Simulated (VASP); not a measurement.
Wanted: the native input for a VASP 6.6.1 run.

```
Task                   : single point
Functional             : r2SCAN
Potentials or basis    : VASP PAW PBE potentials, release 64 (Os, F, I)
Cutoff                 : 520 eV
k mesh                 : 12 × 12 × 1
Occupations            : gaussian, width 0.01 eV
Spin                   : no spin polarisation
Dipole correction      : yes
Further INCAR settings : ALGO = Normal; EDIFF = 1e-07; NBANDS = 18
```

System: OsIF, a slab with vacuum.

```
Os F I
1.0
     3.77032    0.00000    0.00000
    -1.88516    3.26519    0.00000
     0.00000    0.00000   29.52740
Os F I
1 1 1
Direct
  0.00000 0.00000 0.30785
  0.33333 0.66667 0.34137
  0.66667 0.33333 0.26518
```

The input as run:

POSCAR

```
OsIF
1.0
    3.7703224017      0.0000000000      0.0000000000
   -1.8851612008      3.2651949803      0.0000000000
    0.0000000000      0.0000000000     29.5274035552
Os F I
1 1 1
Direct
    0.0000000000      0.0000000000      0.3078526455
    0.3333333333      0.6666666667      0.3413672346
    0.6666666667      0.3333333333      0.2651849354
```

INCAR.step1

```
PREC = Accurate
ENCUT = 520
ISMEAR = 0
SIGMA = 0.01
LREAL = False
LASPH = True
NELM = 60
LDIPOL = True
IDIPOL = 3
DIPOL = 0.5 0.5 0.305
NBANDS = 18
GGA = PE
ALGO = Normal
EDIFF = 1E-4
LWAVE = True
LCHARG = False
```

INCAR.step2

```
PREC = Accurate
ENCUT = 520
EDIFF = 1E-7
ISMEAR = 0
SIGMA = 0.01
LREAL = False
LASPH = True
NELM = 60
ALGO = Normal
ISIF = 2
LWAVE = False
LCHARG = True
LDIPOL = True
IDIPOL = 3
DIPOL = 0.5 0.5 0.305
METAGGA = R2SCAN
LMIXTAU = True
LELF = True
LVHAR = True
LVACPOTAV = True
NBANDS = 18
ISTART = 1
```

KPOINTS

```
Automatic mesh
0
Gamma
  12 12 1
```

Potentials or basis: VASP PAW PBE potentials, release 64 (Os, F, I).

Launch:

```bash
$ cat potpaw_PBE.64/Os/POTCAR potpaw_PBE.64/F/POTCAR potpaw_PBE.64/I/POTCAR > POTCAR
$ cp INCAR.step1 INCAR
$ mpirun -np 1 vasp_std > vasp.out
$ cp INCAR.step2 INCAR
$ mpirun -np 1 vasp_std > vasp.out
```

Results of the run:

```
Largest force          : 0.028 eV/Å
Band gap on the k mesh : 1.67 eV (least direct gap 1.91 eV)
```

Caveat: the PAW data sets were made with another functional, which shifts forces and pressure a little; spin-orbit coupling is left out, which moves the levels of the heavy elements.

Run time: 9.8 min on 1 thread of Intel(R) Xeon(R) 6975P-C (Granite Rapids) (shared host), peak memory 0.56 GiB.
